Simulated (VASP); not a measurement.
# CaSe (F-43m) in VASP: single point with PBE+U

Aim: the single point of CaSe with PBE+U.

Program: VASP 6.6.1. These are calculated values, not measurements. Logs are shortened: lines on timing, memory, paths and dates and some standing lists are left out, and cuts for length are marked.

## Step 1: The cell of the first run

Symmetry: F-43m, No. 216, cubic system. Conventional cell: a = 6.600 Å, b = 6.600 Å, c = 6.600 Å, α = 90.00°, β = 90.00°, γ = 90.00°. Ca (site symmetry -43m) has 4 Se at 2.86 Å within 3.8 Å. Within 3.8 Å of Se (site symmetry -43m) lie 4 Ca at 2.86 Å.

## Step 2: Single point, PBE+U

Contents of POSCAR:

```
CaSe
1.0
    0.0000000000      3.3000000000      3.3000000000
    3.3000000000      0.0000000000      3.3000000000
    3.3000000000      3.3000000000      0.0000000000
Ca Se
1 1
Direct
    0.0000000000      0.0000000000      0.0000000000
    0.7500000000      0.7500000000      0.7500000000
```

Contents of INCAR.step1:

```
PREC = Accurate
ENCUT = 400
EDIFF = 1E-6
ISMEAR = 1
SIGMA = 0.1
LREAL = F
LASPH = T
NELM = 200
ALGO = Normal
ISIF = 2
LWAVE = F
LCHARG = T
LDAU = T
LDAUTYPE = 2
LDAUL = -1 1
LDAUU = 0 4.2
LDAUJ = 0 0
LDAUPRINT = 1
GGA = PE
NBANDS = 15
GGA_COMPAT = F
NEDOS = 2001
LORBIT = 11
```

Contents of KPOINTS.step1:

```
Automatic mesh
0
Gamma
  1 1 1
  0.5 0.5 0
```

Contents of INCAR.step2:

```
PREC = Accurate
ENCUT = 400
EDIFF = 1E-6
ISMEAR = 0
SIGMA = 0.1
LREAL = F
LASPH = T
NELM = 200
ALGO = Normal
ISIF = 2
LWAVE = F
LCHARG = F
LDAU = T
LDAUTYPE = 2
LDAUL = -1 1
LDAUU = 0 4.2
LDAUJ = 0 0
LDAUPRINT = 1
GGA = PE
LORBIT = 11
NEDOS = 2001
ICHARG = 11
GGA_COMPAT = F
```

Contents of KPOINTS.step2:

```
regular mesh
0
Gamma
  1 1 1
```

Potentials or basis: VASP PAW PBE potentials, release 64 (Ca_sv, Se).

On the command line:

```sh
cat potpaw_PBE.64/Ca_sv/POTCAR potpaw_PBE.64/Se/POTCAR > POTCAR
cp INCAR.step1 INCAR
cp KPOINTS.step1 KPOINTS
mpirun -np 1 vasp_std > vasp.out
cp INCAR.step2 INCAR
cp KPOINTS.step2 KPOINTS
mpirun -np 1 vasp_std > vasp.out
```

OUTCAR:

```text
PREC = Accurate
   ENCUT = 400
   EDIFF = 1E-6
   ISMEAR = 0
   LREAL = F
   LASPH = T
   NELM = 200
   ISIF = 2
   GGA = PE
   LORBIT = 11
   ICHARG = 11

 ion  position               nearest neighbor table
   1  0.000  0.000  0.000-   2 2.86   2 2.86   2 2.86   2 2.86
   2  0.750  0.750  0.750-   1 2.86   1 2.86   1 2.86   1 2.86

  LATTYP: Found a face centered cubic cell.
 ALAT       =     6.6000000000

  Lattice vectors:

 A1 = (   0.0000000000,   3.3000000000,   3.3000000000)
 A2 = (   3.3000000000,   0.0000000000,   3.3000000000)
 A3 = (   3.3000000000,   3.3000000000,   0.0000000000)

Analysis of symmetry for initial positions (statically):
=====================================================================
 Subroutine PRICEL returns:
 Original cell was already a primitive cell.

 Routine SETGRP: Setting up the symmetry group for a
 face centered cubic supercell.

 Subroutine GETGRP returns: Found 24 space group operations
 (whereof 24 operations were pure point group operations)
 out of a pool of 48 trial point group operations.

The static configuration has the point symmetry T_d .

Analysis of symmetry for dynamics (positions and initial velocities):
=====================================================================
 Subroutine PRICEL returns:
 Original cell was already a primitive cell.

 Routine SETGRP: Setting up the symmetry group for a
 face centered cubic supercell.

 Subroutine GETGRP returns: Found 24 space group operations
 (whereof 24 operations were pure point group operations)
 out of a pool of 48 trial point group operations.

The dynamic configuration has the point symmetry T_d .

 Subroutine INISYM returns: Found 24 space group operations
 (whereof 24 operations are pure point group operations),
 and found     1 'primitive' translations

----------------------------------------------------------------------------------------

                                     Primitive cell

  volume of cell :      71.8740

  direct lattice vectors                    reciprocal lattice vectors
     0.000000000  3.300000000  3.300000000    -0.151515152  0.151515152  0.151515152
     3.300000000  0.000000000  3.300000000     0.151515152 -0.151515152  0.151515152
     3.300000000  3.300000000  0.000000000     0.151515152  0.151515152 -0.151515152

  length of vectors
     4.666904756  4.666904756  4.666904756     0.262431941  0.262431941  0.262431941

  position of ions in fractional coordinates (direct lattice)
     0.000000000  0.000000000  0.000000000
     0.750000000  0.750000000  0.750000000

  ion indices of the primitive-cell ions
   primitive index   ion index
                 1           1
                 2           2

----------------------------------------------------------------------------------------

 KPOINTS: regular mesh

Automatic generation of k-mesh.
 Grid dimensions read from file:
 generate k-points for:    1    1    1

 Generating k-lattice:

  Cartesian coordinates                     Fractional coordinates (reciprocal lattice)
    -0.151515152  0.151515152  0.151515152     1.000000000  0.000000000  0.000000000
     0.151515152 -0.151515152  0.151515152     0.000000000  1.000000000  0.000000000
     0.151515152  0.151515152 -0.151515152     0.000000000  0.000000000  1.000000000

  Length of vectors
     0.262431941  0.262431941  0.262431941

  Shift w.r.t. Gamma in fractional coordinates (k-lattice)
     0.000000000  0.000000000  0.000000000

 Subroutine IBZKPT returns following result:
 ===========================================

 Found      1 irreducible k-points:

 Following reciprocal coordinates:
            Coordinates               Weight
  0.000000  0.000000  0.000000      1.000000
   k-points           NKPTS =      1   k-points in BZ     NKDIM =      1   number of bands    NBANDS=     12
   number of dos      NEDOS =   2001   number of ions     NIONS =      2
   total plane-waves  NPLWV =  27000
   dimension x,y,z NGX =    30 NGY =   30 NGZ =   30
   dimension x,y,z NGXF=    60 NGYF=   60 NGZF=   60
   ions per type =               1   1
   NGX,Y,Z   is equivalent  to a cutoff of  10.69, 10.69, 10.69 a.u.
   NGXF,Y,Z  is equivalent  to a cutoff of  21.37, 21.37, 21.37 a.u.
 SYSTEM =  unknown system
   PREC   = accura    normal or accurate (medium, high low for compatibility)
   ISTART =      0    job   : 0-new  1-cont  2-samecut
   ICHARG =     11    charge: 1-file 2-atom 10-const
   ISPIN  =      1    spin polarized calculation?
   LNONCOLLINEAR =      F non collinear calculations
   LSORBIT =      F    spin-orbit coupling
   LASPH  =      T    aspherical Exc in radial PAW
   ENCUT  =  400.0 eV  29.40 Ry    5.42 a.u.   7.61  7.61  7.61*2*pi/ulx,y,z
   NELM   =    200;   NELMIN=  2; NELMDL=  0     # of ELM steps
   EDIFF  = 0.1E-05   stopping-criterion for ELM
   LREAL  =      F    real-space projection
   EDIFFG = 0.1E-04   stopping-criterion for IOM
   NSW    =      0    number of steps for IOM
   IBRION =     -1    ionic relax: 0-MD 1-quasi-New 2-CG
   NFREE  =      0    steps in history (QN), initial steepest desc. (CG)
   ISIF   =      2    stress and relaxation
   ISYM   =      2    0-nonsym 1-usesym 2-fastsym
   POTIM  = 0.5000    time-step for ionic-motion
   TEBEG  =    0.0;   TEEND  =   0.0 temperature during run
   PSTRESS=    0.0 pullay stress
   NELECT =      16.0000    total number of electrons
   NUPDOWN=      -1.0000    fix difference up-down
   EMIN   =  10.00;   EMAX   =-10.00  energy-range for DOS
   EFERMI =   0.00;   METHOD = LEGACY
   ISMEAR =     0;   SIGMA  =   0.10  broadening in eV -4-tet -1-fermi 0-gaus
   EFERMI_NEDOS =   21; number of points for ismear=-14 and -15
   IALGO  =     38    algorithm
   IMIX   =      4    mixing-type and parameters
     AMIX     =   0.40;   BMIX     =  1.00
     AMIX_MAG =   1.60;   BMIX_MAG =  1.00
  volume/ion in A,a.u.               =      35.94       242.51
  Fermi-wavevector in a.u.,A,eV,Ry     =   0.992181  1.874950 13.393889  0.984423
  Thomas-Fermi vector in A             =   2.123975
   LORBIT       =     11    0 simple, 1 ext, 2 COOP (PROOUT), +10 PAW based schemes
 LDA+U is selected, type is set to LDAUTYPE =  2
   angular momentum for each species LDAUL =    -1    1
   U (eV)           for each species LDAUU =   0.0  4.2
   J (eV)           for each species LDAUJ =   0.0  0.0
   GGA     = PE    functional components
   LHFCALC =     F    Hartree Fock is set to
   AEXX    =    0.0000 exact exchange contribution
   IVDW    =     0    specifies the selected vdW correction
   LEPSILON=     F    determine dielectric tensor
   LRPA    =     F    only Hartree local field effects (RPA)
 non-spin polarized calculation
 Gauss-broadening in eV      SIGMA  =   0.10
  energy-cutoff  :      400.00
  volume of cell :       71.87
 maximum number of plane-waves:      1291
 NGX is ok and might be reduce to    30

 number of electron      16.0000001 magnetization

 Free energy of the ion-electron system (eV)
  ---------------------------------------------------
  ext. energy  EPLUGINS =         0.00000000
  ---------------------------------------------------
  free energy    TOTEN  =        -4.31546497 eV

  energy without entropy =       -4.31546497  energy(sigma->0) =       -4.31546497

 E-fermi :   0.1745     XC(G=0):  -7.5351

 val. band max:       -0.2985379051   @ k =   0.0000   0.0000   0.0000
 cond. band min:       2.8351225908   @ k =   0.0000   0.0000   0.0000
 fundamental gap:      3.1336604958
 Fermi energy:         0.1745386395

 k-point     1 :       0.0000    0.0000    0.0000
  band No.  band energies     occupation
      1     -39.7272      2.00000
      2     -20.7280      2.00000
      3     -20.7280      2.00000
      4     -20.7280      2.00000
      5     -10.6562      2.00000
      6      -0.2985      2.00000
      7      -0.2985      2.00000
      8      -0.2985      2.00000
      9       2.8351      0.00000
     10       4.8154      0.00000
     11       4.8154      0.00000
     12       6.8652      0.00000

------------------------ aborting loop because EDIFF is reached ----------------------------------------

  FORCE on cell =-STRESS in cart. coord.  units (eV):
  Direction    XX          YY          ZZ          XY          YZ          ZX
  --------------------------------------------------------------------------------------
  -------------------------------------------------------------------------------------
  Total        5.2678818      5.2678818      5.2678818      0.0000000      0.0000000     -0.0000000
  in kB      117.4288459    117.4288459    117.4288459      0.0000000      0.0000000     -0.0000000
  external PRESSURE =     117.4288459 kB  Pullay stress =       0.0000000 kB

 VOLUME and BASIS-vectors are now :
 -----------------------------------------------------------------------------
  energy-cutoff  :      400.00
  volume of cell :       71.87
      direct lattice vectors                 reciprocal lattice vectors
     0.000000000  3.300000000  3.300000000    -0.151515152  0.151515152  0.151515152
     3.300000000  0.000000000  3.300000000     0.151515152 -0.151515152  0.151515152
     3.300000000  3.300000000  0.000000000     0.151515152  0.151515152 -0.151515152

 POSITION                                       TOTAL-FORCE (eV/Angst)
 -----------------------------------------------------------------------------------
      0.00000      0.00000      0.00000         0.000000      0.000000     -0.000000
      4.95000      4.95000      4.95000        -0.000000     -0.000000      0.000000
 -----------------------------------------------------------------------------------
    total drift:                               -0.000000     -0.000000     -0.000000

  FREE ENERGIE OF THE ION-ELECTRON SYSTEM (eV)
  ---------------------------------------------------
  free  energy   TOTEN  =        -4.3154649726 eV

  energy  without entropy=       -4.3154649726  energy(sigma->0) =       -4.31546497

 total charge

# of ion       s       p       d       tot
------------------------------------------
    1        1.990   5.793   0.573   8.355
    2        1.368   2.560   0.004   3.932
--------------------------------------------------
tot          3.358   8.353   0.577  12.288
```

Wall time 9.8 s (1 thread of Intel Xeon 8259CL, shared host); peak memory 0.15 GiB.

Results:

| Quantity | Value |
| --- | --- |
| Valence electrons inside the program's atomic spheres | Ca 8.36; Se 3.93 |

Levels at points of the mesh, in eV from the valence-band top:
```
           k point  band 6  band 7  band 8  band 9  band 10  band 11
(0.00, 0.00, 0.00)    0.00    0.00    0.00    3.13     5.11     5.11
```

Caveat: the k points lie up to 1.65 Å⁻¹ apart, too coarse for converged energies, forces and pressures.
